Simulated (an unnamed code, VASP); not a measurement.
Sr2BN: VASP beside the unnamed code

```
CELL_PARAMETERS angstrom
3.88221 0.00000 0.00000
-1.94110 3.36209 0.00000
0.00000 0.00000 6.71236
ATOMIC_POSITIONS crystal
Sr 0.33333 0.66667 0.79425
Sr 0.66667 0.33333 0.20575
B 0.00000 0.00000 0.50000
N 0.00000 0.00000 0.00000
```

Alike in both runs: functional PBE; k mesh 12 × 12 × 8; occupations gaussian, width 0.1 eV; no spin polarisation.

The unnamed code relaxed the structure, and its values are those at the end. VASP's run is a single point on that final structure, the one shown.

|  | VASP | unnamed code |
| --- | --- | --- |
| version | VASP 6.6.1 | unnamed code |
| potentials or method | VASP PAW PBE potentials, release 64 (Sr_sv, B, N) | scalar-relativistic, plane waves, PAW |
| plane-wave cutoff (eV) | 520 | 420 |
| valence electrons in the cell | 28 | 28 |

```csv
,VASP,unnamed code,unnamed code less VASP
gap on the k mesh at the Fermi level (eV),none,none,-
pressure (GPa),0.2,0.0,-0.23
rms of the force components (eV/Å),0.013,0.000,-0.0131
```

A gap of «none» marks a metal or a gap that the smearing closes. The functional is the same, so the differences come from potentials, cutoffs and numerics.

How long it took:

- unnamed code: 63 s of wall time on 1 thread of an Arm Neoverse V2, started by `dft run input.yaml --threads 1 --pin off --max-ram 2048MiB --backend cpu --events-out ev --progress --plain --runs-dir out`.

Each time is that of a single run on a shared host, so it is rough. The unnamed code's time covers its whole relaxation, of 5 steps. The unnamed code was a development build.
